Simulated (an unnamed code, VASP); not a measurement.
**Te2Mo: VASP beside the unnamed code**

```
Te Mo
1.0
     3.56023    0.00000    0.00000
    -1.78012    3.08325    0.00000
     0.00000    0.00000   17.52406
Te Mo
2 1
Direct
  0.33228 0.66660 0.89530
  0.33333 0.66667 0.10214
  0.00000 0.00000 0.00000
```

Change from the starting cell: one atom moved.

Alike in both runs: task single point; functional PBE; k mesh 9 × 9 × 2; occupations gaussian, width 0.02 eV; no spin polarisation.

|  | VASP | unnamed code |
| --- | --- | --- |
| version | VASP 6.6.1 | unnamed code |
| potentials or method | VASP PAW PBE potentials, release 64 (Te, Mo_sv) | scalar-relativistic, plane waves, PAW |
| plane-wave cutoff (eV) | 520 | 420 |
| valence electrons in the cell | 26 | 46 |

The unnamed code gave:

| Property | Result |
| --- | --- |
| gap on the k mesh at the Fermi level (eV) | 1.07 |
| least direct gap on the mesh (eV) | 1.07 |
| rms of the force components (eV/Å) | 0.190 |

Question: Which values does VASP return?

Answer: gap on the k mesh at the Fermi level (eV): 1.07; least direct gap on the mesh (eV): 1.07; rms of the force components (eV/Å): 0.189.

Atom by atom the forces differ by 0.006 eV/Å (rms over components). VASP's potentials hold 26 valence electrons a cell and the unnamed code's 46, so a difference there can come from the potentials and not from the codes. The unnamed code's warnings: xc potential rough in thin density.

Neither program's run includes spin-orbit coupling.

Cost of the runs:

|  | VASP | unnamed code |
| --- | --- | --- |
| wall time | not given | 57 s |
| run on | 1 core | 1 thread |
| processor | Intel Xeon 6975P-C (Granite Rapids) | not recorded |
| launch command | `mpirun -np 1 vasp_std > vasp.out` | `dft run input.yaml --threads 1 --pin off --max-ram 1331MiB --backend cpu --events-out ev --progress --plain --runs-dir out` |

Each run was timed once on a host shared with other jobs, which can slow it. A run may also have computed things that aren't shown. The unnamed code was a development build. These times show the scale of the cost.
